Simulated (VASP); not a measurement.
# CsPbCl3 (Pm-3m) in VASP: further runs

CsPbCl3 is run at these levels: PBEsol; tasks: relaxation of cell and atoms, single point.

All numbers are computed with VASP 6.6.1; they aren't measurements. Logs are shortened: lines on timing, memory, paths and dates and some standing lists are left out, and cuts for length are marked.

## 1. The cell of the first run

The structure is cubic, space group Pm-3m (No. 221). The conventional cell has a = 5.605 Å, b = 5.605 Å, c = 5.605 Å, α = 90.00°, β = 90.00°, γ = 90.00°. Within 3.7 Å of Pb (site symmetry m-3m) lie 6 Cl at 2.80 Å. Cs (site symmetry m-3m) has 12 Cl at 3.96 Å and 8 Pb at 4.85 Å within 5.2 Å. Within 3.7 Å of Cl (site symmetry 4/mmm) lie 2 Pb at 2.80 Å.

## 2. Relaxation of cell and atoms, PBEsol, target pressure 5 GPa, at which the enthalpy is minimised

INCAR

```
SYSTEM = CsPbCl3
PREC = Accurate ; ENCUT = 600
EDIFF = 1E-7 ; ISMEAR = -1
SIGMA = 0.05 ; LREAL = .False.
LASPH = .True. ; NELM = 80
ALGO = Normal ; ISIF = 3
LWAVE = .False. ; LCHARG = .False.
GGA = PS ; IBRION = 2
NSW = 60 ; EDIFFG = -0.01
PSTRESS = 50.0
```

KPOINTS

```
Automatic mesh
0
Gamma
  5 5 5
  0 0 0
```

POSCAR

```
CsPbCl3
1.0
    5.6050000000      0.0000000000      0.0000000000
    0.0000000000      5.6050000000      0.0000000000
    0.0000000000      0.0000000000      5.6050000000
Pb Cs Cl
1 1 3
Direct
    0.5000000000      0.5000000000      0.5000000000
    0.0000000000      0.0000000000      0.0000000000
    0.5000000000      0.0000000000      0.5000000000
    0.0000000000      0.5000000000      0.5000000000
    0.5000000000      0.5000000000      0.0000000000
```

Potentials or basis: VASP PAW PBE potentials, release 64 (Pb_d, Cs_sv, Cl).

On the command line:

```
> cat potpaw_PBE.64/Pb_d/POTCAR potpaw_PBE.64/Cs_sv/POTCAR potpaw_PBE.64/Cl/POTCAR > POTCAR
> mpirun -np 1 vasp_std > vasp.out
```

OUTCAR:

```text
SYSTEM = CsPbCl3
   PREC = Accurate
   ENCUT = 600
   EDIFF = 1E-7
   ISMEAR = -1
   LREAL = .False.
   LASPH = .True.
   NELM = 80
   ISIF = 3
   GGA = PS
   IBRION = 2
   NSW = 60
   EDIFFG = -0.01
   PSTRESS = 50.0

 ion  position               nearest neighbor table
   1  0.500  0.500  0.500-   3 2.80   4 2.80   5 2.80   5 2.80   3 2.80   4 2.80
   2  0.000  0.000  0.000-
   3  0.500  0.000  0.500-   1 2.80   1 2.80
   4  0.000  0.500  0.500-   1 2.80   1 2.80
   5  0.500  0.500  0.000-   1 2.80   1 2.80

  LATTYP: Found a simple cubic cell.
 ALAT       =     5.6050000000

  Lattice vectors:

 A1 = (   5.6050000000,   0.0000000000,   0.0000000000)
 A2 = (   0.0000000000,   5.6050000000,   0.0000000000)
 A3 = (   0.0000000000,   0.0000000000,   5.6050000000)

Analysis of symmetry for initial positions (statically):
=====================================================================
 Subroutine PRICEL returns:
 Original cell was already a primitive cell.

 Routine SETGRP: Setting up the symmetry group for a
 simple cubic supercell.

 Subroutine GETGRP returns: Found 48 space group operations
 (whereof 48 operations were pure point group operations)
 out of a pool of 48 trial point group operations.

The static configuration has the point symmetry O_h .

Analysis of symmetry for dynamics (positions and initial velocities):
=====================================================================
 Subroutine PRICEL returns:
 Original cell was already a primitive cell.

 Routine SETGRP: Setting up the symmetry group for a
 simple cubic supercell.

 Subroutine GETGRP returns: Found 48 space group operations
 (whereof 48 operations were pure point group operations)
 out of a pool of 48 trial point group operations.

The dynamic configuration has the point symmetry O_h .

 Subroutine INISYM returns: Found 48 space group operations
 (whereof 48 operations are pure point group operations),
 and found     1 'primitive' translations

----------------------------------------------------------------------------------------

                                     Primitive cell

  volume of cell :     176.0868

  direct lattice vectors                    reciprocal lattice vectors
     5.605000000  0.000000000  0.000000000     0.178412132  0.000000000  0.000000000
     0.000000000  5.605000000  0.000000000     0.000000000  0.178412132  0.000000000
     0.000000000  0.000000000  5.605000000     0.000000000  0.000000000  0.178412132

  length of vectors
     5.605000000  5.605000000  5.605000000     0.178412132  0.178412132  0.178412132

  position of ions in fractional coordinates (direct lattice)
     0.500000000  0.500000000  0.500000000
     0.000000000  0.000000000  0.000000000
     0.500000000  0.000000000  0.500000000
     0.000000000  0.500000000  0.500000000
     0.500000000  0.500000000  0.000000000

  ion indices of the primitive-cell ions
   primitive index   ion index
                 1           1
                 2           2
                 3           3
                 4           4
                 5           5

----------------------------------------------------------------------------------------

 KPOINTS: Automatic mesh

Automatic generation of k-mesh.
 Grid dimensions read from file:
 generate k-points for:    5    5    5

 Generating k-lattice:

  Cartesian coordinates                     Fractional coordinates (reciprocal lattice)
     0.035682426  0.000000000  0.000000000     0.200000000  0.000000000  0.000000000
     0.000000000  0.035682426  0.000000000     0.000000000  0.200000000  0.000000000
     0.000000000  0.000000000  0.035682426     0.000000000  0.000000000  0.200000000

  Length of vectors
     0.035682426  0.035682426  0.035682426

  Shift w.r.t. Gamma in fractional coordinates (k-lattice)
     0.000000000  0.000000000  0.000000000

 Subroutine IBZKPT returns following result:
 ===========================================

 Found     10 irreducible k-points:

 Following reciprocal coordinates:
            Coordinates               Weight
  0.000000  0.000000  0.000000      1.000000
  0.200000  0.000000  0.000000      6.000000
  0.400000  0.000000  0.000000      6.000000
  0.200000  0.200000  0.000000     12.000000
  0.400000  0.200000  0.000000     24.000000
  0.400000  0.400000  0.000000     12.000000
  0.200000  0.200000  0.200000      8.000000
  0.400000  0.200000  0.200000     24.000000
  0.400000  0.400000  0.200000     24.000000
  0.400000  0.400000  0.400000      8.000000
   k-points           NKPTS =     10   k-points in BZ     NKDIM =     10   number of bands    NBANDS=     26
   number of dos      NEDOS =    301   number of ions     NIONS =      5
   total plane-waves  NPLWV = 110592
   dimension x,y,z NGX =    48 NGY =   48 NGZ =   48
   dimension x,y,z NGXF=    96 NGYF=   96 NGZF=   96
   ions per type =               1   1   3
   NGX,Y,Z   is equivalent  to a cutoff of  14.24, 14.24, 14.24 a.u.
   NGXF,Y,Z  is equivalent  to a cutoff of  28.47, 28.47, 28.47 a.u.
 SYSTEM =  CsPbCl3
   PREC   = accura    normal or accurate (medium, high low for compatibility)
   ISTART =      0    job   : 0-new  1-cont  2-samecut
   ICHARG =      2    charge: 1-file 2-atom 10-const
   ISPIN  =      1    spin polarized calculation?
   LNONCOLLINEAR =      F non collinear calculations
   LSORBIT =      F    spin-orbit coupling
   LASPH  =      T    aspherical Exc in radial PAW
   ENCUT  =  600.0 eV  44.10 Ry    6.64 a.u.  11.19 11.19 11.19*2*pi/ulx,y,z
   NELM   =     80;   NELMIN=  2; NELMDL= -5     # of ELM steps
   EDIFF  = 0.1E-06   stopping-criterion for ELM
   LREAL  =      F    real-space projection
   EDIFFG = -.1E-01   stopping-criterion for IOM
   NSW    =     60    number of steps for IOM
   IBRION =      2    ionic relax: 0-MD 1-quasi-New 2-CG
   NFREE  =      1    steps in history (QN), initial steepest desc. (CG)
   ISIF   =      3    stress and relaxation
   ISYM   =      2    0-nonsym 1-usesym 2-fastsym
   POTIM  = 0.5000    time-step for ionic-motion
   TEBEG  =    0.0;   TEEND  =   0.0 temperature during run
   PSTRESS=   50.0 pullay stress
   NELECT =      44.0000    total number of electrons
   NUPDOWN=      -1.0000    fix difference up-down
   EMIN   =  10.00;   EMAX   =-10.00  energy-range for DOS
   EFERMI =   0.00;   METHOD = LEGACY
   ISMEAR =    -1;   SIGMA  =   0.05  broadening in eV -4-tet -1-fermi 0-gaus
   EFERMI_NEDOS =   21; number of points for ismear=-14 and -15
   IALGO  =     38    algorithm
   IMIX   =      4    mixing-type and parameters
     AMIX     =   0.40;   BMIX     =  1.00
     AMIX_MAG =   1.60;   BMIX_MAG =  1.00
  volume/ion in A,a.u.               =      35.22       237.66
  Fermi-wavevector in a.u.,A,eV,Ry     =   1.031138  1.948568 14.466333  1.063245
  Thomas-Fermi vector in A             =   2.165271
   LORBIT       =      0    0 simple, 1 ext, 2 COOP (PROOUT), +10 PAW based schemes
   GGA     = PS    functional components
   LHFCALC =     F    Hartree Fock is set to
   AEXX    =    0.0000 exact exchange contribution
   IVDW    =     0    specifies the selected vdW correction
   LEPSILON=     F    determine dielectric tensor
   LRPA    =     F    only Hartree local field effects (RPA)
 conjugate gradient relaxation of ions
 non-spin polarized calculation
  energy-cutoff  :      600.00
  volume of cell :      176.09
 maximum number of plane-waves:      5896
 NGX is ok and might be reduce to    48

--------------------------------------- Ionic step        1  -------------------------------------------

 number of electron      43.9999992 magnetization

 Free energy of the ion-electron system (eV)
  ---------------------------------------------------
  ext. energy  EPLUGINS =         0.00000000
  ---------------------------------------------------
  free energy    TOTEN  =       -18.39072542 eV

  energy without entropy =      -18.39072542  energy(sigma->0) =      -18.39072542

------------------------ aborting loop because EDIFF is reached ----------------------------------------

  FORCE on cell =-STRESS in cart. coord.  units (eV):
  Direction    XX          YY          ZZ          XY          YZ          ZX
  --------------------------------------------------------------------------------------
  -------------------------------------------------------------------------------------
  Total        0.1597514      0.1597514      0.1597514      0.0000000      0.0000000      0.0000000
  in kB        1.4535452      1.4535452      1.4535452      0.0000000      0.0000000      0.0000000
  external PRESSURE =     -48.5464548 kB  Pullay stress =      50.0000000 kB

 VOLUME and BASIS-vectors are now :
 -----------------------------------------------------------------------------
  energy-cutoff  :      600.00
  volume of cell :      176.09
      direct lattice vectors                 reciprocal lattice vectors
     5.605000000  0.000000000  0.000000000     0.178412132  0.000000000  0.000000000
     0.000000000  5.605000000  0.000000000     0.000000000  0.178412132  0.000000000
     0.000000000  0.000000000  5.605000000     0.000000000  0.000000000  0.178412132
[... 52 lines left out ...]
  FREE ENERGIE OF THE ION-ELECTRON SYSTEM (eV)
  ---------------------------------------------------
  free  energy   TOTEN  =       -17.9580941478 eV

  energy  without entropy=      -17.9580941477  energy(sigma->0) =      -17.95809415

  enthalpy is  TOTEN    =       -13.2685964132 eV   P V=        4.6894977346

--------------------------------------- Ionic step        3  -------------------------------------------

 number of electron      44.0000002 magnetization

 Free energy of the ion-electron system (eV)
  ---------------------------------------------------
  ext. energy  EPLUGINS =         0.00000000
  ---------------------------------------------------
  free energy    TOTEN  =       -18.06686076 eV

  energy without entropy =      -18.06686076  energy(sigma->0) =      -18.06686076

 E-fermi :   3.8187     XC(G=0):  -8.6449

 val. band max:        2.7633782415   @ k =   0.4000   0.4000   0.4000
 cond. band min:       5.2567461318   @ k =   0.4000   0.4000   0.4000
 fundamental gap:      2.4933678902
 Fermi energy:         3.8186609959

 k-point     1 :       0.0000    0.0000    0.0000
  band No.  band energies     occupation
      1     -18.5499      2.00000
      2     -14.0602      2.00000
      3     -14.0602      2.00000
      4     -13.5110      2.00000
      5     -13.5110      2.00000
      6     -13.5110      2.00000
[... 18 lines left out ...]
     25       6.6786      0.00000
     26       7.6686      0.00000
[... 281 lines left out ...]
 POSITION                                       TOTAL-FORCE (eV/Angst)
 -----------------------------------------------------------------------------------
      2.67674      2.67674      2.67674        -0.000000      0.000000      0.000000
      0.00000      0.00000      0.00000         0.000000     -0.000000      0.000000
      2.67674      0.00000      2.67674         0.000000     -0.000000      0.000000
      0.00000      2.67674      2.67674         0.000000     -0.000000      0.000000
      2.67674      2.67674      0.00000         0.000000     -0.000000      0.000000
 -----------------------------------------------------------------------------------
    total drift:                                0.000000     -0.000000     -0.000000

  FREE ENERGIE OF THE ION-ELECTRON SYSTEM (eV)
  ---------------------------------------------------
  free  energy   TOTEN  =       -18.0668607558 eV

  energy  without entropy=      -18.0668607557  energy(sigma->0) =      -18.06686076

  enthalpy is  TOTEN    =       -13.2787080608 eV   P V=        4.7881526950

 reached required accuracy - stopping structural energy minimisation
```

It took 4.4 min on 1 thread of AMD EPYC 7R43 (Zen 3), shared host; peak memory 0.33 GiB.

Results:

- Free energy: -18.0669 eV
- Relaxed volume: 30.69 Å³/atom
- Relaxed cell: a = 5.353 Å, b = 5.353 Å, c = 5.353 Å, α = 90.00°, β = 90.00°, γ = 90.00°
- Space group after relaxing (to 0.1 Å): Pm-3m (No. 221)
- Energy change on relaxing (the run minimises the enthalpy): +64.8 meV/atom
- Ionic steps: 3
- Pressure after relaxing: 5.0 GPa
- Band gap on the k mesh: 2.49 eV

Step by step:
| step | energy change (eV) | largest force (eV/Å) | pressure (GPa) | volume (Å³) |
| --- | --- | --- | --- | --- |
| 1 | 0.0000 | 0.0000 | 0.15 | 176.09 |
| 2 | 0.4326 | 0.0000 | 6.03 | 150.27 |
| 3 | 0.3239 | 0.0000 | 5.02 | 153.43 |

Final structure:
```cif
data_structure
_symmetry_space_group_name_H-M 'P 1'
_symmetry_Int_Tables_number 1
_cell_length_a 5.3535
_cell_length_b 5.3535
_cell_length_c 5.3535
_cell_angle_alpha 90.000
_cell_angle_beta 90.000
_cell_angle_gamma 90.000
_cell_volume 153.43
loop_
_atom_site_label
_atom_site_type_symbol
_atom_site_fract_x
_atom_site_fract_y
_atom_site_fract_z
_atom_site_occupancy
Pb1 Pb 0.50000 0.50000 0.50000 1
Cs1 Cs 0.00000 0.00000 0.00000 1
Cl1 Cl 0.50000 0.00000 0.50000 1
Cl2 Cl 0.00000 0.50000 0.50000 1
Cl3 Cl 0.50000 0.50000 0.00000 1
```

Caveat: the cell is relaxed towards a set pressure, so the run minimises the enthalpy, not the energy; the PAW data sets were made with another functional, which shifts forces and pressure a little; spin-orbit coupling is left out, which moves the levels of the heavy elements; an odd mesh through Γ misses points on the zone boundary, where band edges can lie.

(Continued in part 2 of 3.)
